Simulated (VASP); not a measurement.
# GaAs (R3m) in VASP: notebook

GaAs is run at these levels: PBEsol; tasks: single point, relaxation of the atoms.

Everything below comes from runs of VASP 6.6.1. Logs are shortened: lines on timing, memory, paths and dates and some standing lists are left out, and cuts for length are marked.

### 1 The cell of the first run

The structure is trigonal, space group R3m (No. 160). Conventional cell: a = 3.982 Å, b = 3.982 Å, c = 9.998 Å, α = 90.00°, β = 90.00°, γ = 120.00°. Ga (site symmetry 3m) has 4 As at 2.45 to 2.48 Å within 3.2 Å. As (site symmetry 3m) has 4 Ga at 2.45 to 2.48 Å within 3.2 Å.

### 2 Single point, PBEsol (strained cell)

INCAR reads:

```
PREC = Accurate
ENCUT = 500
EDIFF = 1E-6
ISMEAR = 0
SIGMA = 0.02
LREAL = False
LASPH = True
NELM = 120
ALGO = Normal
ISIF = 2
LWAVE = False
LCHARG = True
GGA = PS
LELF = True
LVHAR = True
NBANDS = 16
GGA_COMPAT = False
```

KPOINTS reads:

```
regular mesh
0
Gamma
  9 9 9
```

POSCAR reads:

```
GaAs
1.0
    0.0471586385      2.8625293565      2.8625293565
    2.8625293565      0.0471586385      2.8625293565
    2.8625293565      2.8625293565      0.0471586385
Ga As
1 1
Direct
    0.0010573347      0.0010573347      0.0010573347
    0.2489426653      0.2489426653      0.2489426653
```

Potentials or basis: VASP PAW PBE potentials, release 64 (Ga_d, As).

On the command line:

```bash
cat potpaw_PBE.64/Ga_d/POTCAR potpaw_PBE.64/As/POTCAR > POTCAR
mpirun -np 1 vasp_std > vasp.out
```

OUTCAR:

```text
PREC = Accurate
   ENCUT = 500
   EDIFF = 1E-6
   ISMEAR = 0
   LREAL = False
   LASPH = True
   NELM = 120
   ISIF = 2
   GGA = PS

 ion  position               nearest neighbor table
   1  0.001  0.001  0.001-   2 2.45   2 2.45   2 2.45   2 2.48
   2  0.249  0.249  0.249-   1 2.45   1 2.45   1 2.45   1 2.48

  LATTYP: Found a trigonal (rhomboedric) cell.
 ALAT       =     4.0485025097
 COS(alpha) =     0.5164043864

  Lattice vectors:

 A1 = (   0.0471586385,   2.8625293565,   2.8625293565)
 A2 = (   2.8625293565,   0.0471586385,   2.8625293565)
 A3 = (   2.8625293565,   2.8625293565,   0.0471586385)

Analysis of symmetry for initial positions (statically):
=====================================================================
 Subroutine PRICEL returns:
 Original cell was already a primitive cell.

 Routine SETGRP: Setting up the symmetry group for a
 trigonal (rhombohedral) supercell.

 Subroutine GETGRP returns: Found  6 space group operations
 (whereof  6 operations were pure point group operations)
 out of a pool of 12 trial point group operations.

The static configuration has the point symmetry C_3v.

Analysis of symmetry for dynamics (positions and initial velocities):
=====================================================================
 Subroutine PRICEL returns:
 Original cell was already a primitive cell.

 Routine SETGRP: Setting up the symmetry group for a
 trigonal (rhombohedral) supercell.

 Subroutine GETGRP returns: Found  6 space group operations
 (whereof  6 operations were pure point group operations)
 out of a pool of 12 trial point group operations.

The dynamic configuration has the point symmetry C_3v.

 Subroutine INISYM returns: Found  6 space group operations
 (whereof  6 operations are pure point group operations),
 and found     1 'primitive' translations

----------------------------------------------------------------------------------------

                                     Primitive cell

  volume of cell :      45.7524

  direct lattice vectors                    reciprocal lattice vectors
     0.047158639  2.862529357  2.862529357    -0.179047457  0.176145553  0.176145553
     2.862529357  0.047158639  2.862529357     0.176145553 -0.179047457  0.176145553
     2.862529357  2.862529357  0.047158639     0.176145553  0.176145553 -0.179047457

  length of vectors
     4.048502510  4.048502510  4.048502510     0.306777613  0.306777613  0.306777613

  position of ions in fractional coordinates (direct lattice)
     0.001057335  0.001057335  0.001057335
     0.248942665  0.248942665  0.248942665

  ion indices of the primitive-cell ions
   primitive index   ion index
                 1           1
                 2           2

----------------------------------------------------------------------------------------

 KPOINTS: regular mesh

Automatic generation of k-mesh.
 Grid dimensions read from file:
 generate k-points for:    9    9    9

 Generating k-lattice:

  Cartesian coordinates                     Fractional coordinates (reciprocal lattice)
    -0.019894162  0.019571728  0.019571728     0.111111111  0.000000000 -0.000000000
     0.019571728 -0.019894162  0.019571728     0.000000000  0.111111111 -0.000000000
     0.019571728  0.019571728 -0.019894162     0.000000000  0.000000000  0.111111111

  Length of vectors
     0.034086401  0.034086401  0.034086401

  Shift w.r.t. Gamma in fractional coordinates (k-lattice)
     0.000000000  0.000000000  0.000000000

 Subroutine IBZKPT returns following result:
 ===========================================

 Found     85 irreducible k-points:

 Following reciprocal coordinates:
            Coordinates               Weight
  0.000000  0.000000  0.000000      1.000000
  0.111111  0.000000  0.000000      6.000000
  0.222222  0.000000  0.000000      6.000000
  0.333333 -0.000000 -0.000000      6.000000
  0.444444  0.000000  0.000000      6.000000
  0.111111  0.111111  0.000000      6.000000
[... 16 lines left out ...]
 -0.333333  0.333333  0.000000      6.000000
  0.444444  0.444444  0.000000      6.000000
 [... further k-points ...]
   k-points           NKPTS =     85   k-points in BZ     NKDIM =     85   number of bands    NBANDS=     16
   number of dos      NEDOS =    301   number of ions     NIONS =      2
   total plane-waves  NPLWV =  27000
   dimension x,y,z NGX =    30 NGY =   30 NGZ =   30
   dimension x,y,z NGXF=    60 NGYF=   60 NGZF=   60
   ions per type =               1   1
   NGX,Y,Z   is equivalent  to a cutoff of  12.32, 12.32, 12.32 a.u.
   NGXF,Y,Z  is equivalent  to a cutoff of  24.64, 24.64, 24.64 a.u.
 SYSTEM =  unknown system
   PREC   = accura    normal or accurate (medium, high low for compatibility)
   ISTART =      0    job   : 0-new  1-cont  2-samecut
   ICHARG =      2    charge: 1-file 2-atom 10-const
   ISPIN  =      1    spin polarized calculation?
   LNONCOLLINEAR =      F non collinear calculations
   LSORBIT =      F    spin-orbit coupling
   LASPH  =      T    aspherical Exc in radial PAW
   ENCUT  =  500.0 eV  36.75 Ry    6.06 a.u.   7.38  7.38  7.38*2*pi/ulx,y,z
   NELM   =    120;   NELMIN=  2; NELMDL= -5     # of ELM steps
   EDIFF  = 0.1E-05   stopping-criterion for ELM
   LREAL  =      F    real-space projection
   EDIFFG = 0.1E-04   stopping-criterion for IOM
   NSW    =      0    number of steps for IOM
   IBRION =     -1    ionic relax: 0-MD 1-quasi-New 2-CG
   NFREE  =      0    steps in history (QN), initial steepest desc. (CG)
   ISIF   =      2    stress and relaxation
   ISYM   =      2    0-nonsym 1-usesym 2-fastsym
   POTIM  = 0.5000    time-step for ionic-motion
   TEBEG  =    0.0;   TEEND  =   0.0 temperature during run
   PSTRESS=    0.0 pullay stress
   NELECT =      18.0000    total number of electrons
   NUPDOWN=      -1.0000    fix difference up-down
   EMIN   =  10.00;   EMAX   =-10.00  energy-range for DOS
   EFERMI =   0.00;   METHOD = LEGACY
   ISMEAR =     0;   SIGMA  =   0.02  broadening in eV -4-tet -1-fermi 0-gaus
   EFERMI_NEDOS =   21; number of points for ismear=-14 and -15
   IALGO  =     38    algorithm
   IMIX   =      4    mixing-type and parameters
     AMIX     =   0.40;   BMIX     =  1.00
     AMIX_MAG =   1.60;   BMIX_MAG =  1.00
  volume/ion in A,a.u.               =      22.88       154.38
  Fermi-wavevector in a.u.,A,eV,Ry     =   1.199576  2.266870 19.578542  1.438982
  Thomas-Fermi vector in A             =   2.335435
   LORBIT       =      0    0 simple, 1 ext, 2 COOP (PROOUT), +10 PAW based schemes
   GGA     = PS    functional components
   LHFCALC =     F    Hartree Fock is set to
   AEXX    =    0.0000 exact exchange contribution
   IVDW    =     0    specifies the selected vdW correction
   LEPSILON=     F    determine dielectric tensor
   LRPA    =     F    only Hartree local field effects (RPA)
 non-spin polarized calculation
 Gauss-broadening in eV      SIGMA  =   0.02
  energy-cutoff  :      500.00
  volume of cell :       45.75
 maximum number of plane-waves:      1183
 NGX is ok and might be reduce to    30
   NGX = 15   NGY = 15   NGZ = 15

 number of electron      17.9999997 magnetization

 Free energy of the ion-electron system (eV)
  ---------------------------------------------------
  ext. energy  EPLUGINS =         0.00000000
  ---------------------------------------------------
  free energy    TOTEN  =        -9.08321974 eV

  energy without entropy =       -9.08321974  energy(sigma->0) =       -9.08321974

 E-fermi :   3.9290     XC(G=0):  -9.7170

 val. band max:        3.7519031208   @ k =   0.0000   0.0000   0.0000
 cond. band min:       4.0362202393   @ k =   0.0000   0.0000   0.0000
 fundamental gap:      0.2843171185
 Fermi energy:         3.9289599144

 k-point     1 :       0.0000    0.0000    0.0000
  band No.  band energies     occupation
      1     -11.0657      2.00000
      2     -11.0657      2.00000
      3     -11.0654      2.00000
      4     -10.9887      2.00000
      5     -10.9887      2.00000
      6      -8.9745      2.00000
[... 8 lines left out ...]
     15      13.7686      0.00000
     16      13.7686      0.00000

 k-point     2 :       0.1111    0.0000    0.0000
  band No.  band energies     occupation
      1     -11.0766      2.00000
      2     -11.0629      2.00000
      3     -11.0625      2.00000
      4     -10.9890      2.00000
      5     -10.9887      2.00000
      6      -8.8294      2.00000
[... 8 lines left out ...]
     15      12.9183      0.00000
     16      13.0189      0.00000

 k-point     3 :       0.2222    0.0000    0.0000
  band No.  band energies     occupation
      1     -11.1018      2.00000
      2     -11.0564      2.00000
      3     -11.0558      2.00000
      4     -10.9892      2.00000
      5     -10.9881      2.00000
      6      -8.4172      2.00000
[... 8 lines left out ...]
     15      12.5509      0.00000
     16      12.6682      0.00000

 k-point     4 :       0.3333   -0.0000   -0.0000
  band No.  band energies     occupation
      1     -11.1277      2.00000
      2     -11.0504      2.00000
      3     -11.0495      2.00000
      4     -10.9880      2.00000
      5     -10.9860      2.00000
      6      -7.8231      2.00000
[... 8 lines left out ...]
     15      13.1115      0.00000
     16      13.4494      0.00000

 k-point     5 :       0.4444    0.0000    0.0000
  band No.  band energies     occupation
      1     -11.1434      2.00000
      2     -11.0474      2.00000
      3     -11.0463      2.00000
      4     -10.9864      2.00000
      5     -10.9836      2.00000
      6      -7.2916      2.00000
[... 8 lines left out ...]
     15      14.6675      0.00000
     16      15.0961      0.00000

 k-point     6 :       0.1111    0.1111    0.0000
  band No.  band energies     occupation
      1     -11.0822      2.00000
      2     -11.0605      2.00000
      3     -11.0600      2.00000
      4     -10.9909      2.00000
      5     -10.9873      2.00000
      6      -8.7840      2.00000
[... 8 lines left out ...]
     15      12.1925      0.00000
     16      13.9654      0.00000

 k-point     7 :       0.2222    0.1111    0.0000
  band No.  band energies     occupation
      1     -11.1021      2.00000
      2     -11.0553      2.00000
      3     -11.0532      2.00000
      4     -10.9928      2.00000
      5     -10.9860      2.00000
      6      -8.4628      2.00000
[... 8 lines left out ...]
     15      13.2994      0.00000
     16      13.6439      0.00000

 k-point     8 :       0.3333    0.1111   -0.0000
  band No.  band energies     occupation
      1     -11.1253      2.00000
      2     -11.0501      2.00000
      3     -11.0465      2.00000
      4     -10.9925      2.00000
      5     -10.9847      2.00000
      6      -7.9237      2.00000
[... 8 lines left out ...]
     15      13.4318      0.00000
     16      14.0351      0.00000

 k-point     9 :       0.4444    0.1111    0.0000
  band No.  band energies     occupation
      1     -11.1425      2.00000
      2     -11.0466      2.00000
      3     -11.0428      2.00000
      4     -10.9896      2.00000
      5     -10.9840      2.00000
      6      -7.3373      2.00000
[... 8 lines left out ...]
     15      14.3639      0.00000
     16      15.3295      0.00000
[... 172 lines left out ...]
 k-point    19 :      -0.2222    0.2222    0.0000
  band No.  band energies     occupation
      1     -11.1346      2.00000
      2     -11.0458      2.00000
      3     -11.0439      2.00000
      4     -10.9919      2.00000
      5     -10.9863      2.00000
      6      -7.6056      2.00000
[... 8 lines left out ...]
     15      14.4521      0.00000
     16      15.5784      0.00000

 k-point    20 :       0.3333    0.3333   -0.0000
  band No.  band energies     occupation
      1     -11.1520      2.00000
      2     -11.0314      2.00000
      3     -11.0294      2.00000
      4     -11.0065      2.00000
      5     -10.9793      2.00000
      6      -7.4362      2.00000
[... 8 lines left out ...]
     15      15.5250      0.00000
     16      16.5171      0.00000

 k-point    21 :       0.4444    0.3333    0.0000
  band No.  band energies     occupation
      1     -11.1622      2.00000
      2     -11.0285      2.00000
      3     -11.0241      2.00000
      4     -11.0075      2.00000
      5     -10.9786      2.00000
      6      -6.9632      2.00000
[... 8 lines left out ...]
     15      16.1209      0.00000
     16      16.5285      0.00000

 k-point    22 :      -0.4444    0.3333    0.0000
  band No.  band energies     occupation
      1     -11.1635      2.00000
      2     -11.0321      2.00000
      3     -11.0236      2.00000
      4     -11.0030      2.00000
      5     -10.9813      2.00000
      6      -6.6052      2.00000
[... 8 lines left out ...]
     15      14.8145      0.00000
     16      17.0504      0.00000

 k-point    23 :      -0.3333    0.3333    0.0000
  band No.  band energies     occupation
      1     -11.1576      2.00000
      2     -11.0377      2.00000
      3     -11.0283      2.00000
      4     -10.9959      2.00000
      5     -10.9860      2.00000
      6      -6.6629      2.00000
[... 8 lines left out ...]
     15      13.1932      0.00000
     16      17.7503      0.00000

 k-point    24 :       0.4444    0.4444    0.0000
  band No.  band energies     occupation
      1     -11.1715      2.00000
      2     -11.0210      2.00000
      3     -11.0185      2.00000
      4     -11.0125      2.00000
      5     -10.9765      2.00000
      6      -6.6528      2.00000
[... 8 lines left out ...]
     15      16.6974      0.00000
     16      16.8892      0.00000

 [... further k-points ...]
[... 5 lines left out ...]
  --------------------------------------------------------------------------------------
  -------------------------------------------------------------------------------------
  Total       -0.1446260     -0.1446260     -0.1446260     -0.2605343     -0.2605343     -0.2605343
  in kB       -5.0645777     -5.0645777     -5.0645777     -9.1235038     -9.1235038     -9.1235038
  external PRESSURE =      -5.0645777 kB  Pullay stress =       0.0000000 kB

 VOLUME and BASIS-vectors are now :
 -----------------------------------------------------------------------------
  energy-cutoff  :      500.00
  volume of cell :       45.75
      direct lattice vectors                 reciprocal lattice vectors
     0.047158639  2.862529357  2.862529357    -0.179047457  0.176145553  0.176145553
     2.862529357  0.047158639  2.862529357     0.176145553 -0.179047457  0.176145553
     2.862529357  2.862529357  0.047158639     0.176145553  0.176145553 -0.179047457

 POSITION                                       TOTAL-FORCE (eV/Angst)
 -----------------------------------------------------------------------------------
      0.00610      0.00610      0.00610         0.000449      0.000449      0.000449
      1.43695      1.43695      1.43695        -0.000449     -0.000449     -0.000449
 -----------------------------------------------------------------------------------
    total drift:                               -0.000019     -0.000019     -0.000019

  FREE ENERGIE OF THE ION-ELECTRON SYSTEM (eV)
  ---------------------------------------------------
  free  energy   TOTEN  =        -9.0832197405 eV

  energy  without entropy=       -9.0832197405  energy(sigma->0) =       -9.08321974
```

Wall time 1.9 min (1 thread of Oxide Virtual Turin-like, shared host); peak memory 0.17 GiB.

Results:

| Item | Value |
| --- | --- |
| Free energy | -9.0832 eV |
| Pressure | -0.5 GPa |
| Band gap on the k mesh | 0.28 eV |

Stress tensor (GPa, compression positive):
```
-0.51 -0.91 -0.91
-0.91 -0.51 -0.91
-0.91 -0.91 -0.51
```

Caveat: the cell differs from its parent crystal (strained cell); semilocal functionals underestimate gaps, and a narrow one can read as zero; the PAW data sets were made with another functional, which shifts forces and pressure a little. A k mesh can miss the band edges.

(Part 1 of 3 ends here.)
